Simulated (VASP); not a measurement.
Wanted: the native input for a VASP 6.6.1 run.

```
Task                   : single point
Functional             : BLYP
Potentials or basis    : VASP PAW PBE potentials, release 64 (Co)
Cutoff                 : 520 eV
k mesh                 : 18 × 18 × 18
Occupations            : fermi-dirac, width 0.1 eV
Spin                   : no spin polarisation
Dipole correction      : no
Further INCAR settings : ALGO = Normal; EDIFF = 1e-06; NBANDS = 10
```

The structure of Co lies in POSCAR:

```
Co
1.0
   -1.3652513962      1.3652513962      1.3652513962
    1.3652513962     -1.3652513962      1.3652513962
    1.3652513962      1.3652513962     -1.3652513962
Co
1
Direct
    0.0000000000      0.0000000000      0.0000000000
```

This cell differs from its parent crystal: volume scaled by 0.92.

One way to write it, as run:

INCAR

```
PREC = Accurate
ENCUT = 520
EDIFF = 1E-6
ISMEAR = -1
SIGMA = 0.1
LREAL = F
LASPH = T
NELM = 100
ALGO = Normal
ISIF = 2
LWAVE = F
LCHARG = T
GGA = B5
ALDAX = 1.0
AGGAX = 1.0
AGGAC = 1.0
ALDAC = 0.0
LELF = T
LVHAR = T
NBANDS = 10
```

KPOINTS

```
Automatic mesh
0
Gamma
  18 18 18
```

Potentials or basis: VASP PAW PBE potentials, release 64 (Co).

The run is started by

```console
$ cat potpaw_PBE.64/Co/POTCAR > POTCAR
$ mpirun -np 1 vasp_std > vasp.out
```

It gave:

The pressure is 20.5 GPa.

Caveat: the PAW data sets were made with another functional, which shifts forces and pressure a little; the run has no spin polarisation.

Run time: 12 s on 1 thread of Intel Xeon 6975P-C, on a shared host, peak memory 0.14 GiB.
